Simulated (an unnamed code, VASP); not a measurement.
## Ca2Ge2N in VASP and in the unnamed code

```
Ca Ge N
1.0
     2.06659   -6.00415    0.00000
     2.06659    6.00415    0.00000
     0.00000    0.00000    4.18870
Ca Ge N
2 2 1
Cartesian
  2.0666 1.5777 0.0000
  2.0666 -1.5777 0.0000
  2.0666 3.9630 2.0944
  2.0666 -3.9630 2.0944
  0.0000 0.0000 2.0944
```

Change from the starting cell: species swapped into the Nd2CdCu2 type (Cmmm, No. 65).

Alike in both runs: functional PBE; k mesh 10 × 10 × 10; occupations gaussian, width 0.1 eV; no spin polarisation.

The unnamed code relaxed the structure, and its values are those at the end. VASP's run is a single point on that final structure, the one shown.

```csv
,VASP,unnamed code
version,VASP 6.6.1,unnamed code
potentials or method,"VASP PAW PBE potentials, release 64 (Ca_sv, Ge_d, N)","scalar-relativistic, plane waves, PAW"
plane-wave cutoff (eV),520,420
valence electrons in the cell,53,53
```

The unnamed code gave:

- gap on the k mesh at the Fermi level (eV): none
- pressure (GPa): 0.0
- rms of the force components (eV/Å): 0.003

Q: Which values does VASP return?

A: gap on the k mesh at the Fermi level (eV): none; pressure (GPa): 0.1; rms of the force components (eV/Å): 0.006.

A gap of «none» marks a metal or a gap that the smearing closes.

Time and hardware:

|  | VASP | unnamed code |
| --- | --- | --- |
| wall time | not given | 131 s |
| run on | 1 core | 1 thread |
| processor | virtual AMD Turin | Intel Xeon Platinum 8375C (Ice Lake) |
| launch command | `mpirun -np 1 vasp_std > vasp.out` | `dft run input.yaml --threads 1 --pin off --max-ram 2560MiB --backend cpu --events-out ev --progress --plain --runs-dir out` |

Each run was timed once on a host shared with other jobs, which can slow it. The unnamed code's time covers its whole relaxation, of 5 steps. The unnamed code was a development build.
